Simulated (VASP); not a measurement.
# GeCl2 (P-3m1) in VASP: a series of runs, part 2 of 2

VASP 6.6.1.

### Step 3. Single point, LDA

This run uses another cell than the first one, of 23.68 Å³/atom.

INCAR

```
ALGO = Normal
EDIFF = 1E-6
ENCUT = 500
GGA = CA
GGA_COMPAT = F
ISIF = 2
ISMEAR = -1
LASPH = T
LCHARG = T
LELF = T
LREAL = F
LVHAR = T
LWAVE = F
NBANDS = 21
NELM = 120
PREC = Accurate
SIGMA = 0.02
```

KPOINTS

```
k-points
0
Gamma
  5 5 3
```

POSCAR

```
GeCl2
1.0
    3.7991321344      0.0000000000      0.0000000000
   -1.8995660672      3.2901449408      0.0000000000
    0.0000000000      0.0000000000      5.6835388532
Ge Cl
1 2
Direct
    0.0000000000      0.0000000000      0.0000000000
    0.3333333333      0.6666666667      0.2576920642
    0.6666666667      0.3333333333      0.7423079358
```

Potentials or basis: VASP PAW LDA potentials, release 64 (Ge_d, Cl).

Started as:

```console
$ cat potpaw_LDA.64/Ge_d/POTCAR potpaw_LDA.64/Cl/POTCAR > POTCAR
$ mpirun -np 1 vasp_std > vasp.out
```

OUTCAR:

```text
EDIFF = 1E-6
   ENCUT = 500
   GGA = CA
   ISIF = 2
   ISMEAR = -1
   LASPH = T
   LREAL = F
   NELM = 120
   PREC = Accurate

 ion  position               nearest neighbor table
   1  0.000  0.000  0.000-   2 2.64   3 2.64   3 2.64   2 2.64   3 2.64   2 2.64
   2  0.333  0.667  0.258-   1 2.64   1 2.64   1 2.64
   3  0.667  0.333  0.742-   1 2.64   1 2.64   1 2.64

  LATTYP: Found a hexagonal cell.
 ALAT       =     3.7991321344
 C/A-ratio  =     1.4960097865

  Lattice vectors:

 A1 = (   3.7991321344,   0.0000000000,   0.0000000000)
 A2 = (  -1.8995660672,   3.2901449408,   0.0000000000)
 A3 = (   0.0000000000,   0.0000000000,   5.6835388532)

Analysis of symmetry for initial positions (statically):
=====================================================================
 Subroutine PRICEL returns:
 Original cell was already a primitive cell.

 Routine SETGRP: Setting up the symmetry group for a
 hexagonal supercell.

 Subroutine GETGRP returns: Found 12 space group operations
 (whereof 12 operations were pure point group operations)
 out of a pool of 24 trial point group operations.

The static configuration has the point symmetry D_3d.

Analysis of symmetry for dynamics (positions and initial velocities):
=====================================================================
 Subroutine PRICEL returns:
 Original cell was already a primitive cell.

 Routine SETGRP: Setting up the symmetry group for a
 hexagonal supercell.

 Subroutine GETGRP returns: Found 12 space group operations
 (whereof 12 operations were pure point group operations)
 out of a pool of 24 trial point group operations.

The dynamic configuration has the point symmetry D_3d.
[... 98 lines left out ...]
   PSTRESS=    0.0 pullay stress
   NELECT =      28.0000    total number of electrons
   NUPDOWN=      -1.0000    fix difference up-down
   EMIN   =  10.00;   EMAX   =-10.00  energy-range for DOS
   EFERMI =   0.00;   METHOD = LEGACY
   ISMEAR =    -1;   SIGMA  =   0.02  broadening in eV -4-tet -1-fermi 0-gaus
   EFERMI_NEDOS =   21; number of points for ismear=-14 and -15
   IALGO  =     38    algorithm
   IMIX   =      4    mixing-type and parameters
     AMIX     =   0.40;   BMIX     =  1.00
     AMIX_MAG =   1.60;   BMIX_MAG =  1.00
  volume/ion in A,a.u.               =      23.68       159.81
  Fermi-wavevector in a.u.,A,eV,Ry     =   1.200295  2.268229 19.602032  1.440709
  Thomas-Fermi vector in A             =   2.336135
   LORBIT       =      0    0 simple, 1 ext, 2 COOP (PROOUT), +10 PAW based schemes
   GGA     = CA    functional components
   LHFCALC =     F    Hartree Fock is set to
   AEXX    =    0.0000 exact exchange contribution
   IVDW    =     0    specifies the selected vdW correction
   LEPSILON=     F    determine dielectric tensor
   LRPA    =     F    only Hartree local field effects (RPA)
 non-spin polarized calculation
  energy-cutoff  :      500.00
  volume of cell :       71.04
 maximum number of plane-waves:      1818
 NGX is ok and might be reduce to    28

 number of electron      27.9999988 magnetization

 Free energy of the ion-electron system (eV)
  ---------------------------------------------------
  ext. energy  EPLUGINS =         0.00000000
  ---------------------------------------------------
  free energy    TOTEN  =       -11.93500963 eV

  energy without entropy =      -11.93500963  energy(sigma->0) =      -11.93500963

 E-fermi :   2.4648     XC(G=0):  -9.4926

 val. band max:        1.9267963656   @ k =   0.2000   0.0000   0.3333
 cond. band min:       4.3339214268   @ k =   0.0000   0.0000   0.3333
 fundamental gap:      2.4071250612
 Fermi energy:         2.4647986051

 k-point     1 :       0.0000    0.0000    0.0000
  band No.  band energies     occupation
      1     -22.0062      2.00000
      2     -22.0062      2.00000
      3     -22.0030      2.00000
      4     -21.9978      2.00000
      5     -21.9978      2.00000
      6     -13.2525      2.00000
[... 277 lines left out ...]
     20      11.8305      0.00000
     21      12.9514      0.00000

------------------------ aborting loop because EDIFF is reached ----------------------------------------

  FORCE on cell =-STRESS in cart. coord.  units (eV):
  Direction    XX          YY          ZZ          XY          YZ          ZX
  --------------------------------------------------------------------------------------
  -------------------------------------------------------------------------------------
  Total        0.0177330      0.0177330      0.0061599      0.0000000      0.0000000      0.0000000
  in kB        0.3999203      0.3999203      0.1389205      0.0000000      0.0000000      0.0000000
  external PRESSURE =       0.3129204 kB  Pullay stress =       0.0000000 kB

 VOLUME and BASIS-vectors are now :
 -----------------------------------------------------------------------------
  energy-cutoff  :      500.00
  volume of cell :       71.04
      direct lattice vectors                 reciprocal lattice vectors
     3.799132134  0.000000000  0.000000000     0.263218010  0.151968989  0.000000000
    -1.899566067  3.290144941  0.000000000     0.000000000  0.303937978  0.000000000
     0.000000000  0.000000000  5.683538853     0.000000000  0.000000000  0.175946717

 POSITION                                       TOTAL-FORCE (eV/Angst)
 -----------------------------------------------------------------------------------
      0.00000      0.00000      0.00000        -0.000000      0.000000      0.000000
     -0.00000      2.19343      1.46460         0.000000      0.000000      0.017150
      1.89957      1.09671      4.21894        -0.000000      0.000000     -0.017150
 -----------------------------------------------------------------------------------
    total drift:                               -0.000000     -0.000000      0.000000

  FREE ENERGIE OF THE ION-ELECTRON SYSTEM (eV)
  ---------------------------------------------------
  free  energy   TOTEN  =       -11.9350096278 eV

  energy  without entropy=      -11.9350096278  energy(sigma->0) =      -11.93500963
```

stdout:

```text
POSCAR found type information on POSCAR GeCl
 POSCAR found :  2 types and       3 ions
 scaLAPACK will be used
 LDA part: xc-table for (Slater(with rela. corr.)+CA(PZ))
 , standard interpolation
 POSCAR, INCAR and KPOINTS ok, starting setup
 FFT: planning ... GRIDC
 FFT: planning ... GRID_SOFT
 FFT: planning ... GRID
 WAVECAR not read
 entering main loop
```

Run time: 16 s. Hardware: 1 thread of Intel Xeon 8259CL, shared host; peak memory 0.16 GiB.

What came out:

```
Free energy            : -11.9350 eV
Pressure               : 0.0 GPa
Largest force          : 0.017 eV/Å
Band gap on the k mesh : 2.41 eV (least direct gap 2.59 eV)
```

Forces on the atoms (eV/Å):
```
Ge   0.000  0.000  0.000
Cl   0.000  0.000  0.017
Cl   0.000  0.000 -0.017
```

A k mesh can miss the band edges.

### Step 4. Single point, LDA

This run uses another cell than the first one, of 24.04 Å³/atom.

INCAR

```
SYSTEM = GeCl2
  PREC = Accurate
  ENCUT = 500
  EDIFF = 1E-6
  ISMEAR = -1
  SIGMA = 0.02
  LREAL = .False.
  LASPH = .True.
  NELM = 120
  ALGO = Normal
  ISIF = 2
  LWAVE = .False.
  LCHARG = .True.
  LELF = .True.
  LVHAR = .True.
  NBANDS = 21
  GGA_COMPAT = .False.
```

KPOINTS

```
regular mesh
0
Gamma
  5 5 3
  0 0 0
```

POSCAR

```
GeCl2
1.0
    3.8180336005      0.0000000000      0.0000000000
   -1.9090168002      3.3065140905      0.0000000000
    0.0000000000      0.0000000000      5.7118156313
Ge Cl
1 2
Direct
    0.0000000000      0.0000000000      0.0000000000
    0.3333333333      0.6666666667      0.2576920642
    0.6666666667      0.3333333333      0.7423079358
```

Started as:

```console
$ cat potpaw_LDA.64/Ge_d/POTCAR potpaw_LDA.64/Cl/POTCAR > POTCAR
$ mpirun -np 1 vasp_std > vasp.out
```

It took 13 s on 1 thread of Intel Xeon 8259CL, shared host; peak memory 0.16 GiB.

Results (log left out):

```
Free energy            : -11.9334 eV
Pressure               : -0.7 GPa
Largest force          : 0.068 eV/Å
Band gap on the k mesh : 2.43 eV (least direct gap 2.61 eV)
```

Forces in eV/Å, atoms in the order of the input:
```
Ge   0.000  0.000  0.000
Cl   0.000  0.000 -0.068
Cl   0.000  0.000  0.068
```

Levels at points of the mesh, in eV from the valence-band top:
| k point | band 12 | band 13 | band 14 | band 15 | band 16 | band 17 |
| --- | --- | --- | --- | --- | --- | --- |
| (0.00, 0.00, 0.00) | -1.93 | -1.34 | -1.20 | 2.60 | 4.08 | 4.08 |

### Step 5. Single point, LDA

This run uses another cell than the first one, of 23.68 Å³/atom.

INCAR

```
ALGO = Normal
EDIFF = 1E-6
ENCUT = 500
GGA = CA
GGA_COMPAT = False
ISIF = 2
ISMEAR = -1
LASPH = True
LCHARG = False
LREAL = False
LWAVE = False
NBANDS = 21
NELM = 120
PREC = Accurate
SIGMA = 0.02
```

KPOINTS

```
k-points
0
Gamma
  6 6 3
```

POSCAR

```
GeCl2
1.0
    3.7991321344      0.0000000000      0.0000000000
   -1.8995660672      3.2901449408      0.0000000000
    0.0000000000      0.0000000000      5.6835388532
Ge Cl
1 2
Direct
    0.0000000000      0.0000000000      0.0000000000
    0.3333333333      0.6666666667      0.2576920642
    0.6666666667      0.3333333333      0.7423079358
```

Started as:

```console
$ cat potpaw_LDA.64/Ge_d/POTCAR potpaw_LDA.64/Cl/POTCAR > POTCAR
$ mpirun -np 1 vasp_std > vasp.out
```

Run time: 20 s. Hardware: 1 thread of Intel Xeon 8259CL, shared host; peak memory 0.16 GiB.

The run converged. Its results:

```
Free energy            : -11.9364 eV
Pressure               : 0.0 GPa
Largest force          : 0.013 eV/Å
Band gap on the k mesh : 2.31 eV (least direct gap 2.59 eV)
```

Forces on the atoms (eV/Å):
```
Ge   0.000  0.000  0.000
Cl   0.000  0.000  0.013
Cl   0.000  0.000 -0.013
```

Levels at points of the mesh, in eV from the valence-band top:
```
           k point  band 11  band 12  band 13  band 14  band 15  band 16  band 17  band 18
(0.00, 0.00, 0.00)    -2.09    -2.09    -1.49    -1.31     2.48     3.98     3.98     8.21
(0.50, 0.00, 0.00)    -3.40    -2.43    -1.92    -0.51     3.23     4.49     5.41     6.02
```

### Step 6. Relaxation of cell and atoms, LDA

This run uses another cell than the first one, of 21.02 Å³/atom.

INCAR

```
PREC = Accurate
ENCUT = 500
EDIFF = 1E-7
ISMEAR = -1
SIGMA = 0.02
LREAL = F
LASPH = T
NELM = 120
ALGO = Normal
ISIF = 3
LWAVE = F
LCHARG = F
GGA = CA
IBRION = 2
NSW = 60
EDIFFG = -0.02
GGA_COMPAT = F
NELMIN = 4
```

KPOINTS

```
regular mesh
0
Gamma
  6 6 3
```

POSCAR

```
GeCl2
1.0
    3.5700000000      0.0000000000      0.0000000000
   -1.7850000000      3.0917106915      0.0000000000
    0.0000000000      0.0000000000      5.7120000000
Ge Cl
1 2
Direct
    0.0000000000      0.0000000000      0.0000000000
    0.3333333333      0.6666666667      0.2500000000
    0.6666666667      0.3333333333      0.7500000000
```

Potentials or basis: VASP PAW LDA potentials, release 64 (Ge_d, Cl).

Started as:

```console
$ cat potpaw_LDA.64/Ge_d/POTCAR potpaw_LDA.64/Cl/POTCAR > POTCAR
$ mpirun -np 1 vasp_std > vasp.out
```

Wall time 3.8 min (1 thread of Intel Xeon 8259CL, shared host); peak memory 0.16 GiB.

The run converged. Its results:

| Quantity | Value |
| --- | --- |
| Free energy | -11.9288 eV |
| Relaxed volume | 23.60 Å³/atom |
| Relaxed cell | a = 3.796 Å, b = 3.796 Å, c = 5.675 Å, α = 90.00°, β = 90.00°, γ = 120.00° |
| Space group after relaxing (to 0.1 Å) | P-3m1 (No. 164) |
| Energy gained by relaxing | 94.1 meV/atom |
| Ionic steps | 11 |
| Pressure after relaxing | -0.1 GPa |
| Largest force after relaxing | 0.004 eV/Å |
| Band gap on the k mesh | 2.33 eV (least direct gap 2.59 eV) |

Forces on the atoms (eV/Å):
```
Ge   0.000  0.000  0.000
Cl   0.000  0.000 -0.004
Cl   0.000  0.000  0.004
```

Step by step:
```tsv
step	energy change (eV)	largest force (eV/Å)	pressure (GPa)	volume (Å³)
1	0.0000	1.1109	9.74	63.05
2	-0.2268	0.4391	-2.87	75.43
3	-0.2712	0.0493	0.00	71.42
4	-0.2747	0.0286	-0.01	71.47
5	-0.2805	0.0297	-0.02	71.59
6	-0.2809	0.0466	-0.01	71.62
7	-0.2812	0.0292	-0.09	71.60
8	-0.2815	0.0053	-0.28	71.57
9	-0.2816	0.0055	-0.25	71.49
10	-0.2819	0.0047	-0.20	71.26
11	-0.2822	0.0036	-0.07	70.80
```

Final structure:
```cif
data_structure
_symmetry_space_group_name_H-M 'P 1'
_symmetry_Int_Tables_number 1
_cell_length_a 3.7956
_cell_length_b 3.7956
_cell_length_c 5.6749
_cell_angle_alpha 90.000
_cell_angle_beta 90.000
_cell_angle_gamma 120.000
_cell_volume 70.80
loop_
_atom_site_label
_atom_site_type_symbol
_atom_site_fract_x
_atom_site_fract_y
_atom_site_fract_z
_atom_site_occupancy
Ge1 Ge 0.00000 0.00000 0.00000 1
Cl1 Cl 0.33333 0.66667 0.25880 1
Cl2 Cl 0.66667 0.33333 0.74120 1
```

Levels at points of the mesh, in eV from the valence-band top:
```csv
k point,band 10,band 11,band 12,band 13,band 14,band 15,band 16,band 17,band 18
"(0.00, 0.00, 0.00)",-2.14,-2.08,-2.08,-1.49,-1.31,2.50,3.99,3.99,8.25
"(0.50, 0.00, 0.00)",-3.54,-3.39,-2.44,-1.91,-0.50,3.23,4.48,5.40,6.00
```

A k mesh can miss the band edges.

### Step 7. Summary

```csv
task,cell,k mesh,gap on the mesh (eV),pressure (GPa),largest force (eV/Å)
single point,"a = 3.780, b = 3.780, c = 5.655 Å, angles 90.0, 90.0, 120.0°, 3 atoms, atomic positions A",5 × 5 × 3,2.38,0.8,0.11
single point,"a = 3.799, b = 3.799, c = 5.684 Å, angles 90.0, 90.0, 120.0°, 3 atoms, atomic positions A",5 × 5 × 3,2.41,0.0,0.02
single point,"a = 3.818, b = 3.818, c = 5.712 Å, angles 90.0, 90.0, 120.0°, 3 atoms, atomic positions A",5 × 5 × 3,2.43,-0.7,0.07
single point,"a = 3.799, b = 3.799, c = 5.684 Å, angles 90.0, 90.0, 120.0°, 3 atoms, atomic positions A",6 × 6 × 3,2.31,0.0,0.01
relaxation of cell and atoms,"relaxed from a = 3.570, b = 3.570, c = 5.712 Å, angles 90.0, 90.0, 120.0°, 3 atoms, atomic positions B",6 × 6 × 3,2.33,-0.1,-
```

Alike in all rows: level LDA; potentials or basis VASP PAW LDA potentials, release 64 (Ge_d, Cl); no spin polarisation; cutoff (eV) 500; smearing fermi-dirac 0.02 eV.

Total energies depend on the potentials used, so only differences within one code and one set of settings carry meaning.
